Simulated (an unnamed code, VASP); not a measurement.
LiB4O2 in VASP and in the unnamed code

```
Li B O
1.0
    -2.02467    2.02467    5.48754
     2.02467   -2.02467    5.48754
     2.02467    2.02467   -5.48754
Li B O
1 4 2
Direct
  0.00000 0.00000 0.00000
  0.50000 0.00000 0.50000
  0.00000 0.50000 0.50000
  0.17729 0.17729 0.00000
  0.82271 0.82271 0.00000
  0.28895 0.28895 0.00000
  0.71105 0.71105 0.00000
```

Alike in both runs: functional PBE; k mesh 8 × 8 × 8; occupations gaussian, width 0.1 eV; no spin polarisation.

The unnamed code relaxed the structure, and its values are those at the end. VASP's run is a single point on that final structure, the one shown.

|  | VASP | unnamed code |
| --- | --- | --- |
| version | VASP 6.6.1 | unnamed code |
| potentials or method | VASP PAW PBE potentials, release 64 (Li_sv, B, O) | scalar-relativistic, plane waves, PAW |
| plane-wave cutoff (eV) | 520 | 420 |
| valence electrons in the cell | 27 | 27 |

```tsv
	VASP	unnamed code	unnamed code less VASP
gap on the k mesh at the Fermi level (eV)	none	none	-
rms of the force components (eV/Å)	0.035	0.001	-0.0346
```

A gap of «none» marks a metal or a gap that the smearing closes.

Noted on VASP's run: the cutoff is under 1.25 times that of the potentials, so the pressure is a little rough.

Cost of the runs:

- unnamed code: 65 s of wall time on 1 thread of an Intel Xeon 6975P-C (Granite Rapids), started by `dft run input.yaml --threads 1 --pin off --max-ram 2560MiB --backend cpu --events-out ev --progress --plain --runs-dir out`.

Each time is that of a single run on a shared host, so it is rough. The unnamed code's time covers its whole relaxation, of 25 steps. The unnamed code was a development build.
